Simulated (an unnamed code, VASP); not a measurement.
**One calculation of HfO2, two programs**

```
CELL_PARAMETERS angstrom
5.42824 0.00000 0.00000
0.00000 5.00476 0.00000
0.00000 0.00000 5.03269
ATOMIC_POSITIONS crystal
Hf 0.96699 0.73252 0.74144
Hf 0.53301 0.73252 0.24144
Hf 0.46699 0.26748 0.74144
Hf 0.03301 0.26748 0.24144
O 0.63213 0.92865 0.87927
O 0.86787 0.92865 0.37927
O 0.23395 0.53988 0.49229
O 0.26605 0.53988 0.99229
O 0.76605 0.46012 0.99229
O 0.73395 0.46012 0.49229
O 0.13213 0.07135 0.87927
O 0.36787 0.07135 0.37927
```

Alike in both runs: task relaxation of the atoms; functional PBE; k mesh 4 × 5 × 4; occupations fermi-dirac, width 0.05 eV; no spin polarisation.

```csv
,VASP,unnamed code
version,VASP 6.6.1,unnamed code
potentials or method,"VASP PAW PBE potentials, release 64 (Hf_pv, O)",unnamed-code PAW
plane-wave cutoff (eV),520,420
valence electrons in the cell,88,152
```

The unnamed code gave:

```
gap on the k mesh at the Fermi level, each at its own relaxed structure (eV) : 4.48
```

Question: What did VASP give for the same quantities?

Answer: gap on the k mesh at the Fermi level, each at its own relaxed structure (eV): 4.50.

VASP's potentials hold 88 valence electrons a cell and the unnamed code's 152, so a difference there can come from the potentials and not from the codes.

Neither program's run includes spin-orbit coupling. Noted on the unnamed code's run: odd divisions of the mesh miss points on the zone boundary, where band edges often lie, so the gap on the mesh can be too wide.

Run times:

|  | VASP | unnamed code |
| --- | --- | --- |
| wall time | not given | 77 s |
| run on | 2 cores (one MPI rank each) | 4 threads |
| processor | Intel Xeon Platinum 8259CL (Skylake/Cascade Lake) | Intel Xeon Platinum 8175M (Skylake/Cascade Lake) |
| launch command | `mpirun -np 2 vasp_std > vasp.out` | `dft run input.yaml --threads 4 --pin off --max-ram 11264MiB --backend cpu --events-out ev --progress --plain --runs-dir out` |

Each run was timed once on a shared host, so it is rough. The unnamed code's time covers its whole relaxation, of 7 steps. The unnamed code was a development build.
